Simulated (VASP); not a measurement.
# Al5Ni2Pt3 (P4/mmm) in VASP: single point with PBE

Aim: the single point of Al5Ni2Pt3 with PBE.

Everything below comes from runs of VASP 6.6.1. Logs are shortened: lines on timing, memory, paths and dates and some standing lists are left out, and cuts for length are marked.

### Step 1. The cell of the first run

Symmetry: P4/mmm, No. 123, tetragonal system. The conventional cell has a = 2.977 Å, b = 2.977 Å, c = 15.477 Å, α = 90.00°, β = 90.00°, γ = 90.00°. Within 3.3 Å of Al (site symmetry 4mm) lie 4 Ni at 2.52 Å and 4 Pt at 2.66 Å and 6 Al at 2.80 to 3.28 Å. Within 3.5 Å of Al (site symmetry 4mm) lie 8 Pt at 2.68 Å and 6 Al at 2.98 to 3.31 Å. Within 3.3 Å of Al (site symmetry 4/mmm) lie 8 Ni at 2.53 Å and 6 Al at 2.80 to 2.98 Å. Within 3.3 Å of Ni (site symmetry 4mm) lie 8 Al at 2.52 to 2.53 Å and 5 Ni at 2.81 to 2.98 Å and 1 Pt at 3.02 Å. Within 3.5 Å of Pt (site symmetry 4mm) lie 8 Al at 2.66 to 2.68 Å and 5 Pt at 2.98 to 3.31 Å and 1 Ni at 3.02 Å. Within 3.5 Å of Pt (site symmetry 4/mmm) lie 8 Al at 2.68 Å and 6 Pt at 2.98 to 3.31 Å.

### Step 2. Single point, PBE

The input, POSCAR:

```
Al5Ni2Pt3
1.0
    2.9771374000      0.0000000000      0.0000000000
    0.0000000000      2.9771374000      0.0000000000
    0.0000000000      0.0000000000     15.4765139327
Al Ni Pt
5 2 3
Direct
    0.0000000000      0.0000000000      0.6807196507
    0.0000000000      0.0000000000      0.8929453326
    0.0000000000      0.0000000000      0.1070546674
    0.0000000000      0.0000000000      0.3192803493
    0.0000000000      0.0000000000      0.5000000000
    0.5000000000      0.5000000000      0.4091568420
    0.5000000000      0.5000000000      0.5908431580
    0.5000000000      0.5000000000      0.7862249643
    0.5000000000      0.5000000000      0.0000000000
    0.5000000000      0.5000000000      0.2137750357
```

The input, INCAR.step1:

```
SYSTEM = Al5Ni2Pt3
  PREC = Accurate
  ENCUT = 520
  EDIFF = 1E-6
  ISMEAR = 0
  SIGMA = 0.1
  LREAL = .FALSE.
  LASPH = .TRUE.
  NELM = 60
  ALGO = Fast
  ISIF = 2
  LWAVE = .FALSE.
  LCHARG = .TRUE.
  LMAXMIX = 4
  GGA = PE
  NBANDS = 44
```

The input, KPOINTS.step1:

```
regular mesh
0
G
  12 12 4
  0 0 0
```

The input, INCAR.step2:

```
SYSTEM = Al5Ni2Pt3
  PREC = Accurate
  ENCUT = 520
  EDIFF = 1E-6
  ISMEAR = -5
  SIGMA = 0.1
  LREAL = .FALSE.
  LASPH = .TRUE.
  NELM = 60
  ALGO = Fast
  ISIF = 2
  LWAVE = .FALSE.
  LCHARG = .FALSE.
  LMAXMIX = 4
  GGA = PE
  LORBIT = 11
  NEDOS = 1001
  ICHARG = 11
```

The input, KPOINTS.step2:

```
regular mesh
0
G
  18 18 6
  0 0 0
```

Potentials or basis: VASP PAW PBE potentials, release 64 (Al, Ni, Pt).

On the command line:

```console
cat potpaw_PBE.64/Al/POTCAR potpaw_PBE.64/Ni/POTCAR potpaw_PBE.64/Pt/POTCAR > POTCAR
cp INCAR.step1 INCAR
cp KPOINTS.step1 KPOINTS
mpirun -np 1 vasp_std > vasp.out
cp INCAR.step2 INCAR
cp KPOINTS.step2 KPOINTS
mpirun -np 1 vasp_std > vasp.out
```

OUTCAR:

```text
SYSTEM = Al5Ni2Pt3
   PREC = Accurate
   ENCUT = 520
   EDIFF = 1E-6
   ISMEAR = -5
   LREAL = .FALSE.
   LASPH = .TRUE.
   NELM = 60
   ISIF = 2
   GGA = PE
   LORBIT = 11
   ICHARG = 11

 ion  position               nearest neighbor table
   1  0.000  0.000  0.681-   7 2.52   7 2.52   7 2.52   7 2.52   8 2.66   8 2.66   8 2.66   8 2.66
                             5 2.80   2 3.28
   2  0.000  0.000  0.893-   8 2.68   8 2.68   8 2.68   8 2.68   9 2.68   9 2.68   9 2.68   9 2.68
                             1 3.28   3 3.31
   3  0.000  0.000  0.107-  10 2.68  10 2.68  10 2.68  10 2.68   9 2.68   9 2.68   9 2.68   9 2.68
                             4 3.28   2 3.31
   4  0.000  0.000  0.319-   6 2.52   6 2.52   6 2.52   6 2.52  10 2.66  10 2.66  10 2.66  10 2.66
                             5 2.80   3 3.28
   5  0.000  0.000  0.500-   6 2.53   7 2.53   6 2.53   7 2.53   6 2.53   7 2.53   6 2.53   7 2.53
                             1 2.80   4 2.80
   6  0.500  0.500  0.409-   4 2.52   4 2.52   4 2.52   4 2.52   5 2.53   5 2.53   5 2.53   5 2.53
                             7 2.81  10 3.02
   7  0.500  0.500  0.591-   1 2.52   1 2.52   1 2.52   1 2.52   5 2.53   5 2.53   5 2.53   5 2.53
                             6 2.81   8 3.02
   8  0.500  0.500  0.786-   1 2.66   1 2.66   1 2.66   1 2.66   2 2.68   2 2.68   2 2.68   2 2.68
                             7 3.02   9 3.31
   9  0.500  0.500  0.000-   2 2.68   3 2.68   2 2.68   3 2.68   2 2.68   3 2.68   2 2.68   3 2.68
                             8 3.31  10 3.31
  10  0.500  0.500  0.214-   4 2.66   4 2.66   4 2.66   4 2.66   3 2.68   3 2.68   3 2.68   3 2.68
                             6 3.02   9 3.31

  LATTYP: Found a simple tetragonal cell.
 ALAT       =     2.9771374000
 C/A-ratio  =     5.1984547078

  Lattice vectors:

 A1 = (   2.9771374000,   0.0000000000,   0.0000000000)
 A2 = (   0.0000000000,   2.9771374000,   0.0000000000)
 A3 = (   0.0000000000,   0.0000000000,  15.4765139327)

Analysis of symmetry for initial positions (statically):
=====================================================================
 Subroutine PRICEL returns:
 Original cell was already a primitive cell.

 Routine SETGRP: Setting up the symmetry group for a
 simple tetragonal supercell.

 Subroutine GETGRP returns: Found 16 space group operations
 (whereof 16 operations were pure point group operations)
 out of a pool of 16 trial point group operations.

The static configuration has the point symmetry D_4h.

Analysis of symmetry for dynamics (positions and initial velocities):
=====================================================================
 Subroutine PRICEL returns:
 Original cell was already a primitive cell.

 Routine SETGRP: Setting up the symmetry group for a
 simple tetragonal supercell.

 Subroutine GETGRP returns: Found 16 space group operations
 (whereof 16 operations were pure point group operations)
 out of a pool of 16 trial point group operations.

The dynamic configuration has the point symmetry D_4h.

 Subroutine INISYM returns: Found 16 space group operations
 (whereof 16 operations are pure point group operations),
 and found     1 'primitive' translations

----------------------------------------------------------------------------------------

                                     Primitive cell

  volume of cell :     137.1737

  direct lattice vectors                    reciprocal lattice vectors
     2.977137400  0.000000000  0.000000000     0.335893130  0.000000000  0.000000000
     0.000000000  2.977137400  0.000000000     0.000000000  0.335893130  0.000000000
     0.000000000  0.000000000 15.476513933     0.000000000  0.000000000  0.064614034

  length of vectors
     2.977137400  2.977137400 15.476513933     0.335893130  0.335893130  0.064614034

  position of ions in fractional coordinates (direct lattice)
     0.000000000  0.000000000  0.680719651
     0.000000000  0.000000000  0.892945333
     0.000000000  0.000000000  0.107054667
     0.000000000  0.000000000  0.319280349
     0.000000000  0.000000000  0.500000000
     0.500000000  0.500000000  0.409156842
     0.500000000  0.500000000  0.590843158
     0.500000000  0.500000000  0.786224964
     0.500000000  0.500000000  0.000000000
     0.500000000  0.500000000  0.213775036

  ion indices of the primitive-cell ions
   primitive index   ion index
                 1           1
                 2           2
                 3           3
                 4           4
                 5           5
                 6           6
                 7           7
                 8           8
                 9           9
                10          10

----------------------------------------------------------------------------------------

 KPOINTS: regular mesh

Automatic generation of k-mesh.
 Grid dimensions read from file:
 generate k-points for:   18   18    6

 Generating k-lattice:

  Cartesian coordinates                     Fractional coordinates (reciprocal lattice)
     0.018660729  0.000000000  0.000000000     0.055555556  0.000000000  0.000000000
     0.000000000  0.018660729  0.000000000     0.000000000  0.055555556  0.000000000
     0.000000000  0.000000000  0.010769006     0.000000000  0.000000000  0.166666667

  Length of vectors
     0.018660729  0.018660729  0.010769006

  Shift w.r.t. Gamma in fractional coordinates (k-lattice)
     0.000000000  0.000000000  0.000000000

 TETIRR: Found   2916 inequivalent tetrahedra from    11664

 Subroutine IBZKPT returns following result:
 ===========================================

 Found    220 irreducible k-points:

 Following reciprocal coordinates:
            Coordinates               Weight
  0.000000  0.000000  0.000000      1.000000
  0.055556  0.000000  0.000000      4.000000
  0.111111  0.000000  0.000000      4.000000
  0.166667  0.000000  0.000000      4.000000
  0.222222  0.000000  0.000000      4.000000
  0.277778  0.000000  0.000000      4.000000
[... 16 lines left out ...]
  0.277778  0.111111  0.000000      8.000000
  0.333333  0.111111  0.000000      8.000000
 [... further k-points ...]
   k-points           NKPTS =    220   k-points in BZ     NKDIM =    220   number of bands    NBANDS=     39
   number of dos      NEDOS =   1001   number of ions     NIONS =     10
   total plane-waves  NPLWV =  69120
   dimension x,y,z NGX =    24 NGY =   24 NGZ =  120
   dimension x,y,z NGXF=    48 NGYF=   48 NGZF=  240
   ions per type =               5   2   3
   NGX,Y,Z   is equivalent  to a cutoff of  13.40, 13.40, 12.89 a.u.
   NGXF,Y,Z  is equivalent  to a cutoff of  26.80, 26.80, 25.78 a.u.
 SYSTEM =  Al5Ni2Pt3
   PREC   = accura    normal or accurate (medium, high low for compatibility)
   ISTART =      0    job   : 0-new  1-cont  2-samecut
   ICHARG =     11    charge: 1-file 2-atom 10-const
   ISPIN  =      1    spin polarized calculation?
   LNONCOLLINEAR =      F non collinear calculations
   LSORBIT =      F    spin-orbit coupling
   LASPH  =      T    aspherical Exc in radial PAW
   ENCUT  =  520.0 eV  38.22 Ry    6.18 a.u.   5.54  5.54 28.78*2*pi/ulx,y,z
   NELM   =     60;   NELMIN=  2; NELMDL=  0     # of ELM steps
   EDIFF  = 0.1E-05   stopping-criterion for ELM
   LREAL  =      F    real-space projection
   EDIFFG = 0.1E-04   stopping-criterion for IOM
   NSW    =      0    number of steps for IOM
   IBRION =     -1    ionic relax: 0-MD 1-quasi-New 2-CG
   NFREE  =      0    steps in history (QN), initial steepest desc. (CG)
   ISIF   =      2    stress and relaxation
   ISYM   =      2    0-nonsym 1-usesym 2-fastsym
   POTIM  = 0.5000    time-step for ionic-motion
   TEBEG  =    0.0;   TEEND  =   0.0 temperature during run
   PSTRESS=    0.0 pullay stress
   NELECT =      65.0000    total number of electrons
   NUPDOWN=      -1.0000    fix difference up-down
   EMIN   =  10.00;   EMAX   =-10.00  energy-range for DOS
   EFERMI =   0.00;   METHOD = LEGACY
   ISMEAR =    -5;   SIGMA  =   0.10  broadening in eV -4-tet -1-fermi 0-gaus
   EFERMI_NEDOS =   21; number of points for ismear=-14 and -15
   IALGO  =     68    algorithm
   IMIX   =      4    mixing-type and parameters
     AMIX     =   0.40;   BMIX     =  1.00
     AMIX_MAG =   1.60;   BMIX_MAG =  1.00
  volume/ion in A,a.u.               =      13.72        92.57
  Fermi-wavevector in a.u.,A,eV,Ry     =   1.276308  2.411873 22.163391  1.628963
  Thomas-Fermi vector in A             =   2.408972
   LORBIT       =     11    0 simple, 1 ext, 2 COOP (PROOUT), +10 PAW based schemes
   GGA     = PE    functional components
   LHFCALC =     F    Hartree Fock is set to
   AEXX    =    0.0000 exact exchange contribution
   IVDW    =     0    specifies the selected vdW correction
   LEPSILON=     F    determine dielectric tensor
   LRPA    =     F    only Hartree local field effects (RPA)
 non-spin polarized calculation
 RMM-DIIS sequential band-by-band and
 Fermi weights with tetrahedron method with Bloechl corrections
  energy-cutoff  :      520.00
  volume of cell :      137.17
 maximum number of plane-waves:      3741
 NGX is ok and might be reduce to    24

 number of electron      64.9999989 magnetization

 Free energy of the ion-electron system (eV)
  ---------------------------------------------------
  ext. energy  EPLUGINS =         0.00000000
  ---------------------------------------------------
  free energy    TOTEN  =       -56.08292592 eV

  energy without entropy =      -56.08292592  energy(sigma->0) =      -56.08292592

 E-fermi :  10.4808     XC(G=0): -12.0530

 val. band max:       10.5881740088   @ k =   0.5000   0.5000   0.5000
 cond. band min:      10.3464239276   @ k =   0.5000   0.2778   0.0000
 fundamental gap:     -0.2417500812
 Fermi energy:        10.4807669137

 k-point     1 :       0.0000    0.0000    0.0000
  band No.  band energies     occupation
      1      -1.0269      2.00000
      2      -0.3711      2.00000
      3      -0.0551      2.00000
      4       1.4964      2.00000
      5       1.8558      2.00000
      6       4.0725      2.00000
[... 31 lines left out ...]
     38      16.2660      0.00000
     39      16.2808      0.00000

 k-point     2 :       0.0556    0.0000    0.0000
  band No.  band energies     occupation
      1      -0.9668      2.00000
      2      -0.3122      2.00000
      3      -0.0020      2.00000
      4       1.5570      2.00000
      5       1.8923      2.00000
      6       4.0971      2.00000
[... 913 lines left out ...]
     38      13.7318      0.00000
     39      13.7635      0.00000

 k-point    24 :       0.3333    0.1111    0.0000
  band No.  band energies     occupation
      1       1.1879      2.00000
      2       1.7539      2.00000
      3       1.9011      2.00000
      4       2.8199      2.00000
      5       3.4789      2.00000
      6       4.5449      2.00000
[... 31 lines left out ...]
     38      13.7930      0.00000
     39      13.8371      0.00000

 [... further k-points ...]

------------------------ aborting loop because EDIFF is reached ----------------------------------------

  FORCE on cell =-STRESS in cart. coord.  units (eV):
  Direction    XX          YY          ZZ          XY          YZ          ZX
  --------------------------------------------------------------------------------------
  -------------------------------------------------------------------------------------
  Total        0.3608923      0.3608923      0.3180846      0.0000000      0.0000000     -0.0000000
  in kB        4.2151914      4.2151914      3.7152008      0.0000000      0.0000000     -0.0000000
  external PRESSURE =       4.0485279 kB  Pullay stress =       0.0000000 kB

 VOLUME and BASIS-vectors are now :
 -----------------------------------------------------------------------------
  energy-cutoff  :      520.00
  volume of cell :      137.17
      direct lattice vectors                 reciprocal lattice vectors
     2.977137400  0.000000000  0.000000000     0.335893130  0.000000000  0.000000000
     0.000000000  2.977137400  0.000000000     0.000000000  0.335893130  0.000000000
     0.000000000  0.000000000 15.476513933     0.000000000  0.000000000  0.064614034

 POSITION                                       TOTAL-FORCE (eV/Angst)
 -----------------------------------------------------------------------------------
      0.00000      0.00000     10.53517         0.000000     -0.000000      0.000856
      0.00000      0.00000     13.81968         0.000000     -0.000000      0.004560
      0.00000      0.00000      1.65683         0.000000     -0.000000     -0.004560
      0.00000      0.00000      4.94135         0.000000     -0.000000     -0.000856
      0.00000      0.00000      7.73826         0.000000     -0.000000     -0.000000
      1.48857      1.48857      6.33232         0.000000      0.000000      0.000358
      1.48857      1.48857      9.14419         0.000000      0.000000     -0.000358
      1.48857      1.48857     12.16802         0.000000     -0.000000      0.003535
      1.48857      1.48857      0.00000         0.000000     -0.000000     -0.000000
      1.48857      1.48857      3.30849        -0.000000      0.000000     -0.003535
 -----------------------------------------------------------------------------------
    total drift:                                0.000000     -0.000000      0.000000

  FREE ENERGIE OF THE ION-ELECTRON SYSTEM (eV)
  ---------------------------------------------------
  free  energy   TOTEN  =       -56.0829259182 eV

  energy  without entropy=      -56.0829259182  energy(sigma->0) =      -56.08292592

 total charge

# of ion       s       p       d       tot
------------------------------------------
    1        0.371   0.386   0.000   0.757
    2        0.353   0.368   0.000   0.721
    3        0.353   0.368   0.000   0.721
    4        0.371   0.386   0.000   0.757
    5        0.379   0.397   0.000   0.776
    6        0.460   0.482   8.468   9.409
    7        0.460   0.482   8.468   9.409
    8        0.687   0.620   8.196   9.504
    9        0.686   0.607   8.200   9.494
   10        0.687   0.620   8.196   9.504
--------------------------------------------------
tot          4.808   4.717  41.530  51.054
```

It took 9.7 min on 1 thread of Intel Xeon 6975P-C (Granite Rapids), shared host; peak memory 1 GiB.

What came out:

| Item | Value |
| --- | --- |
| Valence electrons inside the program's atomic spheres | Al 0.76, 0.72, 0.78 (each value once); Ni 9.41; Pt 9.50, 9.49 (each value once) |

Levels at points of the mesh, in eV from the Fermi level:
```csv
k point,band 30,band 31,band 32,band 33,band 34,band 35
"(0.00, 0.00, 0.00)",-1.59,-1.53,-0.73,0.56,0.87,4.23
"(0.50, 0.00, 0.00)",-1.55,-1.05,-0.97,-0.80,-0.57,-0.43
"(0.50, 0.50, 0.00)",-0.85,-0.85,1.02,1.15,1.27,1.27
"(0.00, 0.00, 0.50)",-1.56,-1.53,-0.52,-0.32,1.76,3.78
"(0.50, 0.00, 0.50)",-1.55,-1.26,-0.82,-0.82,-0.55,-0.44
"(0.50, 0.50, 0.50)",0.11,0.11,0.21,0.21,1.02,1.13
```

Caveat: spin-orbit coupling is left out, which moves the levels of the heavy elements.
